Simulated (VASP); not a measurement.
# HC2 (I4/mmm) in VASP: single point with PBE

Aim: the single point of HC2 with PBE.

All numbers are computed with VASP 6.6.1; they aren't measurements. Logs are shortened: lines on timing, memory, paths and dates and some standing lists are left out, and cuts for length are marked.

**1. The cell of the first run**

The structure is tetragonal, space group I4/mmm (No. 139). The conventional cell has a = 2.856 Å, b = 2.856 Å, c = 4.806 Å, α = 90.00°, β = 90.00°, γ = 90.00°. H (site symmetry 4/mmm) has 10 C at 1.90 to 2.08 Å within 2.5 Å. Within 1.4 Å of C (site symmetry 4mm) lie 1 C at 1.01 Å.

**2. Single point, PBE**

Input file POSCAR:

```
HC2
1.0
    0.0000000000      2.8559370000      0.0000000000
    2.8559370000      0.0000000000      0.0000000000
    1.4279680000      1.4279680000     -2.4031310000
H C
1 2
Direct
    0.0000000000      0.0000000000      0.0000000000
    0.3951000000      0.3951000000      0.2098000000
    0.6049000000      0.6049000000      0.7902000000
```

Input file INCAR.step1:

```
SYSTEM = HC2
PREC = Accurate ; ENCUT = 520
EDIFF = 1E-6 ; ISMEAR = -1
SIGMA = 0.1 ; LREAL = .FALSE.
LASPH = .TRUE. ; NELM = 120
ALGO = Normal ; ISIF = 2
LWAVE = .FALSE. ; LCHARG = .TRUE.
GGA = PE ; NBANDS = 12
GGA_COMPAT = .FALSE. ; NEDOS = 2001
LORBIT = 11
```

Input file KPOINTS.step1:

```
Automatic mesh
0
G
  13 13 13
  0 0 0
```

Input file INCAR.step2:

```
SYSTEM = HC2
PREC = Accurate ; ENCUT = 520
EDIFF = 1E-6 ; ISMEAR = -5
SIGMA = 0.1 ; LREAL = .FALSE.
LASPH = .TRUE. ; NELM = 120
ALGO = Normal ; ISIF = 2
LWAVE = .FALSE. ; LCHARG = .FALSE.
GGA = PE ; LORBIT = 11
NBANDS = 12 ; NEDOS = 1001
ICHARG = 11 ; GGA_COMPAT = .FALSE.
```

Input file KPOINTS.step2:

```
Automatic mesh
0
G
  20 20 20
  0 0 0
```

Potentials or basis: VASP PAW PBE potentials, release 64 (H, C).

Command:

```sh
$ cat potpaw_PBE.64/H/POTCAR potpaw_PBE.64/C/POTCAR > POTCAR
$ cp INCAR.step1 INCAR
$ cp KPOINTS.step1 KPOINTS
$ mpirun -np 1 vasp_std > vasp.out
$ cp INCAR.step2 INCAR
$ cp KPOINTS.step2 KPOINTS
$ mpirun -np 1 vasp_std > vasp.out
```

OUTCAR:

```text
SYSTEM = HC2
   PREC = Accurate
   ENCUT = 520
   EDIFF = 1E-6
   ISMEAR = -5
   LREAL = .FALSE.
   LASPH = .TRUE.
   NELM = 120
   ISIF = 2
   GGA = PE
   LORBIT = 11
   ICHARG = 11

 ion  position               nearest neighbor table
   1  0.000  0.000  0.000-
   2  0.395  0.395  0.210-   3 1.01
   3  0.605  0.605  0.790-   2 1.01

 -----------------------------------------------------------------------------
|                                                                             |
|           W    W    AA    RRRRR   N    N  II  N    N   GGGG   !!!           |
|           W    W   A  A   R    R  NN   N  II  NN   N  G    G  !!!           |
|           W    W  A    A  R    R  N N  N  II  N N  N  G       !!!           |
|           W WW W  AAAAAA  RRRRR   N  N N  II  N  N N  G  GGG   !            |
|           WW  WW  A    A  R   R   N   NN  II  N   NN  G    G                |
|           W    W  A    A  R    R  N    N  II  N    N   GGGG   !!!           |
|                                                                             |
|     The distance between some ions is very small. Please check the          |
|     nearest-neighbor list in the OUTCAR file.                               |
|     I HOPE YOU KNOW WHAT YOU ARE DOING!                                     |
|                                                                             |
 -----------------------------------------------------------------------------

  LATTYP: Found a body centered tetragonal cell.
 ALAT       =     2.8559370000
 C/A-ratio  =     1.6829019688

  Lattice vectors:

 A1 = (  -1.4279680000,   1.4279690000,   2.4031310000)
 A2 = (   1.4279690000,  -1.4279680000,   2.4031310000)
 A3 = (   1.4279680000,   1.4279680000,  -2.4031310000)

Analysis of symmetry for initial positions (statically):
=====================================================================
 Subroutine PRICEL returns:
 Original cell was already a primitive cell.

 Routine SETGRP: Setting up the symmetry group for a
 body centered tetragonal supercell.

 Subroutine GETGRP returns: Found 16 space group operations
 (whereof 16 operations were pure point group operations)
 out of a pool of 16 trial point group operations.

The static configuration has the point symmetry D_4h.

Analysis of symmetry for dynamics (positions and initial velocities):
=====================================================================
 Subroutine PRICEL returns:
 Original cell was already a primitive cell.

 Routine SETGRP: Setting up the symmetry group for a
 body centered tetragonal supercell.

 Subroutine GETGRP returns: Found 16 space group operations
 (whereof 16 operations were pure point group operations)
 out of a pool of 16 trial point group operations.
[... 130 lines left out ...]
   GGA     = PE    functional components
   LHFCALC =     F    Hartree Fock is set to
   AEXX    =    0.0000 exact exchange contribution
   IVDW    =     0    specifies the selected vdW correction
   LEPSILON=     F    determine dielectric tensor
   LRPA    =     F    only Hartree local field effects (RPA)
 non-spin polarized calculation
 Fermi weights with tetrahedron method with Bloechl corrections
  energy-cutoff  :      520.00
  volume of cell :       19.60
 maximum number of plane-waves:       542
 NGX is ok and might be reduce to    24

 number of electron       8.9999999 magnetization

 Free energy of the ion-electron system (eV)
  ---------------------------------------------------
  ext. energy  EPLUGINS =         0.00000000
  ---------------------------------------------------
  free energy    TOTEN  =        -9.38943099 eV

  energy without entropy =       -9.38943099  energy(sigma->0) =       -9.38943099

 E-fermi :   3.0836     XC(G=0): -11.2528

 val. band max:        3.0924396105   @ k =  -0.1500  -0.4500   0.0500
 cond. band min:       3.0248298111   @ k =   0.0000   0.0000   0.3500
 fundamental gap:     -0.0676097994
 Fermi energy:         3.0836401325

 k-point     1 :       0.0000    0.0000    0.0000
  band No.  band energies     occupation
      1     -13.5478      2.00000
      2      -2.6740      2.00000
      3       2.2365      2.00000
      4       2.2365      2.00000
      5       4.9552      0.00000
      6       8.5516      0.00000
      7      10.6271      0.00000
      8      10.6271      0.00000
      9      18.8801      0.00000
     10      20.1530      0.00000
     11      21.7286      0.00000
     12      25.5353      0.00000
[... 331 lines left out ...]
 k-point    24 :      -0.3500    0.0500    0.0000
  band No.  band energies     occupation
      1     -12.1415      2.00000
      2      -4.6153      2.00000
      3       1.1807      2.00000
      4       1.8584      2.00000
      5       2.8450      2.01003
      6       7.6993      0.00000
      7      11.4406      0.00000
      8      12.6399      0.00000
      9      17.2435      0.00000
     10      21.0730      0.00000
     11      23.3598      0.00000
     12      25.1593      0.00000

 [... further k-points ...]

------------------------ aborting loop because EDIFF is reached ----------------------------------------

  FORCE on cell =-STRESS in cart. coord.  units (eV):
  Direction    XX          YY          ZZ          XY          YZ          ZX
  --------------------------------------------------------------------------------------
  -------------------------------------------------------------------------------------
  Total        1.4634142      1.4634142     37.0342098      0.0000000      0.0000077      0.0000077
  in kB      119.6198205    119.6198205   3027.1850757      0.0000000      0.0006298      0.0006298
  external PRESSURE =    1088.8082389 kB  Pullay stress =       0.0000000 kB

 VOLUME and BASIS-vectors are now :
 -----------------------------------------------------------------------------
  energy-cutoff  :      520.00
  volume of cell :       19.60
      direct lattice vectors                 reciprocal lattice vectors
     0.000000000  2.855937000  0.000000000     0.000000000  0.350147780  0.208061826
     2.855937000  0.000000000  0.000000000     0.350147780  0.000000000  0.208061826
     1.427968000  1.427968000 -2.403131000     0.000000000  0.000000000 -0.416123798

 POSITION                                       TOTAL-FORCE (eV/Angst)
 -----------------------------------------------------------------------------------
      0.00000      0.00000      0.00000         0.000000      0.000000      0.000000
      1.42797      1.42797     -0.50418        -0.000009     -0.000009    -42.847649
      2.85594      2.85594     -1.89895         0.000009      0.000009     42.847649
 -----------------------------------------------------------------------------------
    total drift:                                0.000000      0.000000     -0.000000

  FREE ENERGIE OF THE ION-ELECTRON SYSTEM (eV)
  ---------------------------------------------------
  free  energy   TOTEN  =        -9.3894309871 eV

  energy  without entropy=       -9.3894309871  energy(sigma->0) =       -9.38943099

 total charge

# of ion       s       p       d       tot
------------------------------------------
    1        0.270   0.020   0.000   0.291
    2        1.016   1.921   0.000   2.936
    3        1.016   1.921   0.000   2.936
--------------------------------------------------
tot          2.302   3.861   0.000   6.163
```

OUTCAR.step1:

```text
SYSTEM = HC2
   PREC = Accurate
   ENCUT = 520
   EDIFF = 1E-6
   ISMEAR = -1
   LREAL = .FALSE.
   LASPH = .TRUE.
   NELM = 120
   ISIF = 2
   GGA = PE
   LORBIT = 11

 ion  position               nearest neighbor table
[... 600 lines left out ...]

  FREE ENERGIE OF THE ION-ELECTRON SYSTEM (eV)
  ---------------------------------------------------
  free  energy   TOTEN  =        -9.4000944986 eV

  energy  without entropy=       -9.3775904298  energy(sigma->0) =       -9.38884246

 total charge

# of ion       s       p       d       tot
------------------------------------------
    1        0.271   0.020   0.000   0.291
    2        1.016   1.920   0.000   2.936
    3        1.016   1.920   0.000   2.936
--------------------------------------------------
tot          2.303   3.860   0.000   6.163
```

OSZICAR.step1:

```text
N       E                     dE             d eps       ncg     rms          rms(c)
DAV:   1     0.129756381979E+02    0.12976E+02   -0.41624E+03  4800   0.611E+02
DAV:   2    -0.134709414037E+02   -0.26447E+02   -0.25202E+02  6036   0.133E+02
DAV:   3    -0.142174998482E+02   -0.74656E+00   -0.73845E+00  5892   0.189E+01
DAV:   4    -0.142198445989E+02   -0.23448E-02   -0.23446E-02  5432   0.136E+00
DAV:   5    -0.142198536240E+02   -0.90251E-05   -0.90250E-05  5880   0.788E-02    0.119E+01
DAV:   6    -0.981973814124E+01    0.44001E+01   -0.80001E+00  5120   0.164E+01    0.497E+00
DAV:   7    -0.940720357130E+01    0.41253E+00   -0.22888E+00  5712   0.957E+00    0.204E+00
DAV:   8    -0.940917167627E+01   -0.19681E-02   -0.17667E-01  5144   0.211E+00    0.528E-01
DAV:   9    -0.940007998871E+01    0.90917E-02   -0.45587E-02  5212   0.109E+00    0.126E-01
DAV:  10    -0.940010752744E+01   -0.27539E-04   -0.14938E-03  5744   0.301E-01    0.515E-02
DAV:  11    -0.940009020391E+01    0.17324E-04   -0.18893E-04  5316   0.866E-02    0.198E-02
DAV:  12    -0.940009449320E+01   -0.42893E-05   -0.10291E-05  5556   0.260E-02    0.513E-03
DAV:  13    -0.940009449863E+01   -0.54284E-08   -0.40327E-07  3220   0.366E-03
   1 F= -.94000945E+01 E0= -.93888425E+01  d E =-.225041E-01
```

Wall time 1.7 min (1 thread of AMD EPYC (Zen 3), shared host); peak memory 0.22 GiB.

Results:

```
Valence electrons inside the program's atomic spheres : H 0.29; C 2.94
```

Caveat: atoms lie so close that the PAW spheres overlap strongly, which falsifies energies and pressures; an odd number of electrons without spin polarisation forces a metal; a magnetic or distorted state may lie lower.
